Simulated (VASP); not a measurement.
# In2Se3 in VASP: single point with revPBE+D3(BJ)

Aim: the single point of In2Se3 with revPBE+D3(BJ).

Program: VASP 6.6.1. These are calculated values, not measurements. Logs are shortened: lines on timing, memory, paths and dates and some standing lists are left out, and cuts for length are marked.

## Step 1: The cell of the first run

The cell holds a slab with vacuum, 5 atoms: a = 4.065 Å, b = 4.065 Å, c = 31.970 Å, α = 90.00°, β = 90.00°, γ = 120.00°.

## Step 2: Single point, revPBE+D3(BJ)

Contents of INCAR:

```
SYSTEM = In2Se3
ALGO = Normal ; DIPOL = 0.5 0.5 0.655
EDIFF = 1E-6 ; ENCUT = 400
GGA = RE ; GGA_COMPAT = .FALSE.
IDIPOL = 3 ; ISIF = 2
ISMEAR = 0 ; IVDW = 12
LASPH = .TRUE. ; LCHARG = .FALSE.
LDIPOL = .TRUE. ; LREAL = .FALSE.
LWAVE = .FALSE. ; NBANDS = 30
NELM = 120 ; NELMDL = -8
PREC = Accurate ; SIGMA = 0.04
```

Contents of KPOINTS:

```
k-points
0
G
  12 12 1
  0 0 0
```

Contents of POSCAR:

```
In2Se3
1.0
    4.0650672170      0.0000000000      0.0000000000
   -2.0325336085      3.5204514780      0.0000000000
    0.0000000000      0.0000000000     31.9700000000
Se In
3 2
Direct
    0.6666666667      0.3333333333      0.5473853129
    0.3333333333      0.6666666667      0.6653566271
    0.6666666667      0.3333333333      0.7590378939
    0.3333333333      0.6666666667      0.5864705378
    0.0000000000      0.0000000000      0.7174410919
```

Potentials or basis: VASP PAW PBE potentials, release 64 (Se, In_d).

Started as:

```bash
> cat potpaw_PBE.64/Se/POTCAR potpaw_PBE.64/In_d/POTCAR > POTCAR
> mpirun -np 1 vasp_std > vasp.out
```

OUTCAR:

```text
SYSTEM = In2Se3
   EDIFF = 1E-6
   ENCUT = 400
   GGA = RE
   ISIF = 2
   ISMEAR = 0
   IVDW = 12
   LASPH = .TRUE.
   LREAL = .FALSE.
   NELM = 120
   NELMDL = -8
   PREC = Accurate
 IVDW          = 12

 ion  position               nearest neighbor table
   1  0.667  0.333  0.547-   4 2.66   4 2.66   4 2.66
   2  0.333  0.667  0.665-   4 2.52   5 2.88   5 2.88   5 2.88
   3  0.667  0.333  0.759-   5 2.70   5 2.70   5 2.70
   4  0.333  0.667  0.586-   2 2.52   1 2.66   1 2.66   1 2.66
   5  0.000  0.000  0.717-   3 2.70   3 2.70   3 2.70   2 2.88   2 2.88   2 2.88

  LATTYP: Found a hexagonal cell.
 ALAT       =     4.0650672170
 C/A-ratio  =     7.8645686020

  Lattice vectors:

 A1 = (   4.0650672170,   0.0000000000,   0.0000000000)
 A2 = (  -2.0325336085,   3.5204514780,   0.0000000000)
 A3 = (   0.0000000000,   0.0000000000,  31.9700000000)

Analysis of symmetry for initial positions (statically):
=====================================================================
 Subroutine PRICEL returns:
 Original cell was already a primitive cell.

 Routine SETGRP: Setting up the symmetry group for a
 hexagonal supercell.

 Subroutine GETGRP returns: Found  6 space group operations
 (whereof  6 operations were pure point group operations)
 out of a pool of 24 trial point group operations.

The static configuration has the point symmetry C_3v.

Analysis of symmetry for dynamics (positions and initial velocities):
=====================================================================
 Subroutine PRICEL returns:
 Original cell was already a primitive cell.

 Routine SETGRP: Setting up the symmetry group for a
 hexagonal supercell.

 Subroutine GETGRP returns: Found  6 space group operations
 (whereof  6 operations were pure point group operations)
 out of a pool of 24 trial point group operations.

The dynamic configuration has the point symmetry C_3v.

 Subroutine INISYM returns: Found  6 space group operations
 (whereof  6 operations are pure point group operations),
 and found     1 'primitive' translations

----------------------------------------------------------------------------------------

                                     Primitive cell

  volume of cell :     457.5186

  direct lattice vectors                    reciprocal lattice vectors
     4.065067217  0.000000000  0.000000000     0.245998392  0.142027238  0.000000000
    -2.032533609  3.520451478  0.000000000     0.000000000  0.284054476  0.000000000
     0.000000000  0.000000000 31.970000000     0.000000000  0.000000000  0.031279324

  length of vectors
     4.065067217  4.065067217 31.970000000     0.284054476  0.284054476  0.031279324

  position of ions in fractional coordinates (direct lattice)
     0.666666667  0.333333333  0.547385313
     0.333333333  0.666666667  0.665356627
     0.666666667  0.333333333  0.759037894
     0.333333333  0.666666667  0.586470538
     0.000000000  0.000000000  0.717441092

  ion indices of the primitive-cell ions
   primitive index   ion index
                 1           1
                 2           2
                 3           3
                 4           4
                 5           5

----------------------------------------------------------------------------------------

 KPOINTS: k-points

Automatic generation of k-mesh.
 Grid dimensions read from file:
 generate k-points for:   12   12    1

 Generating k-lattice:

  Cartesian coordinates                     Fractional coordinates (reciprocal lattice)
     0.020499866  0.011835603  0.000000000     0.083333333  0.000000000  0.000000000
     0.000000000  0.023671206  0.000000000     0.000000000  0.083333333  0.000000000
     0.000000000  0.000000000  0.031279324     0.000000000  0.000000000  1.000000000

  Length of vectors
     0.023671206  0.023671206  0.031279324

  Shift w.r.t. Gamma in fractional coordinates (k-lattice)
     0.000000000  0.000000000  0.000000000

 Subroutine IBZKPT returns following result:
 ===========================================

 Found     19 irreducible k-points:

 Following reciprocal coordinates:
            Coordinates               Weight
  0.000000  0.000000  0.000000      1.000000
  0.083333  0.000000  0.000000      6.000000
  0.166667  0.000000  0.000000      6.000000
  0.250000  0.000000  0.000000      6.000000
  0.333333  0.000000  0.000000      6.000000
  0.416667  0.000000  0.000000      6.000000
[... 11 lines left out ...]
  0.333333  0.250000  0.000000     12.000000
  0.333333  0.333333  0.000000      2.000000
   k-points           NKPTS =     19   k-points in BZ     NKDIM =     19   number of bands    NBANDS=     30
   number of dos      NEDOS =    301   number of ions     NIONS =      5
   total plane-waves  NPLWV = 164640
   dimension x,y,z NGX =    28 NGY =   28 NGZ =  210
   dimension x,y,z NGXF=    56 NGYF=   56 NGZF=  420
   ions per type =               3   2
   NGX,Y,Z   is equivalent  to a cutoff of  11.45, 11.45, 10.92 a.u.
   NGXF,Y,Z  is equivalent  to a cutoff of  22.90, 22.90, 21.84 a.u.
 SYSTEM =  In2Se3
   PREC   = accura    normal or accurate (medium, high low for compatibility)
   ISTART =      0    job   : 0-new  1-cont  2-samecut
   ICHARG =      2    charge: 1-file 2-atom 10-const
   ISPIN  =      1    spin polarized calculation?
   LNONCOLLINEAR =      F non collinear calculations
   LSORBIT =      F    spin-orbit coupling
   LASPH  =      T    aspherical Exc in radial PAW
   ENCUT  =  400.0 eV  29.40 Ry    5.42 a.u.   6.63  6.63 52.13*2*pi/ulx,y,z
   NELM   =    120;   NELMIN=  2; NELMDL= -8     # of ELM steps
   EDIFF  = 0.1E-05   stopping-criterion for ELM
   LREAL  =      F    real-space projection
   EDIFFG = 0.1E-04   stopping-criterion for IOM
   NSW    =      0    number of steps for IOM
   IBRION =     -1    ionic relax: 0-MD 1-quasi-New 2-CG
   NFREE  =      0    steps in history (QN), initial steepest desc. (CG)
   ISIF   =      2    stress and relaxation
   ISYM   =      2    0-nonsym 1-usesym 2-fastsym
   POTIM  = 0.5000    time-step for ionic-motion
   TEBEG  =    0.0;   TEEND  =   0.0 temperature during run
   PSTRESS=    0.0 pullay stress
   NELECT =      44.0000    total number of electrons
   NUPDOWN=      -1.0000    fix difference up-down
   EMIN   =  10.00;   EMAX   =-10.00  energy-range for DOS
   EFERMI =   0.00;   METHOD = LEGACY
   ISMEAR =     0;   SIGMA  =   0.04  broadening in eV -4-tet -1-fermi 0-gaus
   EFERMI_NEDOS =   21; number of points for ismear=-14 and -15
   IALGO  =     38    algorithm
   IMIX   =      4    mixing-type and parameters
     AMIX     =   0.40;   BMIX     =  1.00
     AMIX_MAG =   1.60;   BMIX_MAG =  1.00
  volume/ion in A,a.u.               =      91.50       617.50
  Fermi-wavevector in a.u.,A,eV,Ry     =   0.750049  1.417387  7.654272  0.562573
  Thomas-Fermi vector in A             =   1.846710
   LORBIT       =      0    0 simple, 1 ext, 2 COOP (PROOUT), +10 PAW based schemes
   GGA     = RE    functional components
   LHFCALC =     F    Hartree Fock is set to
   AEXX    =    0.0000 exact exchange contribution
   IVDW    =    12    specifies the selected vdW correction
   LEPSILON=     F    determine dielectric tensor
   LRPA    =     F    only Hartree local field effects (RPA)
 non-spin polarized calculation
 Gauss-broadening in eV      SIGMA  =   0.04
  energy-cutoff  :      400.00
  volume of cell :      457.52
 maximum number of plane-waves:      8397
 NGX is ok and might be reduce to    28
   NGX = 13   NGY = 13   NGZ =105

 number of electron      43.9999997 magnetization

 dipolmoment           0.000000      0.000000      0.096620 electrons x Angstroem

 Free energy of the ion-electron system (eV)
  ---------------------------------------------------
  ext. energy  EPLUGINS =         0.00000000
  ---------------------------------------------------
  free energy    TOTEN  =       -16.80129124 eV

  energy without entropy =      -16.80129124  energy(sigma->0) =      -16.80129124

 E-fermi :  -2.6565     XC(G=0):  -3.1826

 val. band max:       -2.8662179017   @ k =   0.1667   0.0000   0.0000
 cond. band min:      -1.9846129736   @ k =   0.0000   0.0000   0.0000
 fundamental gap:      0.8816049281
 Fermi energy:        -2.6565045759

 k-point     1 :       0.0000    0.0000    0.0000
  band No.  band energies     occupation
      1     -17.6521      2.00000
      2     -17.5134      2.00000
      3     -17.5134      2.00000
      4     -17.4019      2.00000
      5     -17.4019      2.00000
      6     -16.6481      2.00000
[... 22 lines left out ...]
     29       2.1670      0.00000
     30       2.3728      0.00000

 k-point     2 :       0.0833    0.0000    0.0000
  band No.  band energies     occupation
      1     -17.6537      2.00000
      2     -17.5305      2.00000
      3     -17.5095      2.00000
      4     -17.4068      2.00000
      5     -17.4018      2.00000
      6     -16.6750      2.00000
[... 22 lines left out ...]
     29       2.2214      0.00000
     30       2.4158      0.00000

 k-point     3 :       0.1667    0.0000    0.0000
  band No.  band energies     occupation
      1     -17.6661      2.00000
      2     -17.5657      2.00000
      3     -17.4991      2.00000
      4     -17.4158      2.00000
      5     -17.4012      2.00000
      6     -16.7354      2.00000
[... 22 lines left out ...]
     29       2.3782      0.00000
     30       2.6579      0.00000

 k-point     4 :       0.2500    0.0000    0.0000
  band No.  band energies     occupation
      1     -17.7036      2.00000
      2     -17.5846      2.00000
      3     -17.4861      2.00000
      4     -17.4238      2.00000
      5     -17.3988      2.00000
      6     -16.8086      2.00000
[... 22 lines left out ...]
     29       2.9587      0.00000
     30       3.1191      0.00000

 k-point     5 :       0.3333    0.0000    0.0000
  band No.  band energies     occupation
      1     -17.7505      2.00000
      2     -17.5862      2.00000
      3     -17.4753      2.00000
      4     -17.4301      2.00000
      5     -17.3942      2.00000
      6     -16.8747      2.00000
[... 22 lines left out ...]
     29       3.1928      0.00000
     30       3.5967      0.00000
[... 361 lines left out ...]
     29       3.9188      0.00000
     30       4.1898      0.00000

 k-point    17 :       0.2500    0.2500    0.0000
  band No.  band energies     occupation
      1     -17.7849      2.00000
      2     -17.5839      2.00000
      3     -17.4771      2.00000
      4     -17.4245      2.00000
      5     -17.3999      2.00000
      6     -16.8721      2.00000
[... 22 lines left out ...]
     29       3.9445      0.00000
     30       4.0244      0.00000

 k-point    18 :       0.3333    0.2500    0.0000
  band No.  band energies     occupation
      1     -17.7979      2.00000
      2     -17.5819      2.00000
      3     -17.4776      2.00000
      4     -17.4214      2.00000
      5     -17.4023      2.00000
      6     -16.8731      2.00000
[... 22 lines left out ...]
     29       4.0735      0.00000
     30       4.3737      0.00000

 k-point    19 :       0.3333    0.3333    0.0000
  band No.  band energies     occupation
      1     -17.8012      2.00000
      2     -17.5812      2.00000
      3     -17.4790      2.00000
      4     -17.4146      2.00000
      5     -17.4091      2.00000
      6     -16.8571      2.00000
[... 22 lines left out ...]
     29       4.5111      0.00000
     30       4.5870      0.00000

------------------------ aborting loop because EDIFF is reached ----------------------------------------

 vacuum level on the upper side and lower side of the slab       (xc-potential included)         0.593        -0.980

 Edisp (eV)   -2.41292

 E8    (eV) :    -1.7441

  FORCE on cell =-STRESS in cart. coord.  units (eV):
  Direction    XX          YY          ZZ          XY          YZ          ZX
  --------------------------------------------------------------------------------------
  -------------------------------------------------------------------------------------
  Total      -0.68355    -0.68355     0.09292    -0.00000     0.00000     0.00000
  in kB      -2.39372    -2.39372     0.32539    -0.00000     0.00000     0.00000
  external pressure =       -1.49 kB  Pullay stress =        0.00 kB

 VOLUME and BASIS-vectors are now :
 -----------------------------------------------------------------------------
  energy-cutoff  :      400.00
  volume of cell :      457.52
      direct lattice vectors                 reciprocal lattice vectors
     4.065067217  0.000000000  0.000000000     0.245998392  0.142027238  0.000000000
    -2.032533609  3.520451478  0.000000000     0.000000000  0.284054476  0.000000000
     0.000000000  0.000000000 31.970000000     0.000000000  0.000000000  0.031279324

 POSITION                                       TOTAL-FORCE (eV/Angst)
 -----------------------------------------------------------------------------------
      2.03253      1.17348     17.49991         0.000000     -0.000000     -0.063224
     -0.00000      2.34697     21.27145         0.000000      0.000000      0.000770
      2.03253      1.17348     24.26644         0.000000      0.000000      0.006687
     -0.00000      2.34697     18.74946        -0.000000     -0.000000      0.048047
      0.00000      0.00000     22.93659        -0.000000     -0.000000      0.007720
 -----------------------------------------------------------------------------------
    total drift:                               -0.000000     -0.000001     -0.002896

  FREE ENERGIE OF THE ION-ELECTRON SYSTEM (eV)
  ---------------------------------------------------
  free  energy   TOTEN  =       -19.2142073930 eV

  energy  without entropy=      -19.2142073930  energy(sigma->0) =      -19.21420739

 vacuum level on the upper side and lower side of the slab         3.429         1.962
```

Run time: 3.5 min. Hardware: 1 thread of Intel Xeon (Emerald Rapids), shared host; peak memory 0.51 GiB.

Results:

| Property | Result |
| --- | --- |
| Free energy | -19.2142 eV |
| Largest force | 0.063 eV/Å |
| Band gap on the k mesh | 0.88 eV (least direct gap 0.96 eV) |
| Dispersion energy per atom | -0.483 eV |

Forces on the atoms (eV/Å):
```
Se   0.000  0.000 -0.063
Se   0.000  0.000  0.001
Se   0.000  0.000  0.007
In   0.000  0.000  0.048
In   0.000  0.000  0.008
```

Caveat: the PAW data sets were made with another functional, which shifts forces and pressure a little; spin-orbit coupling is left out, which moves the levels of the heavy elements.
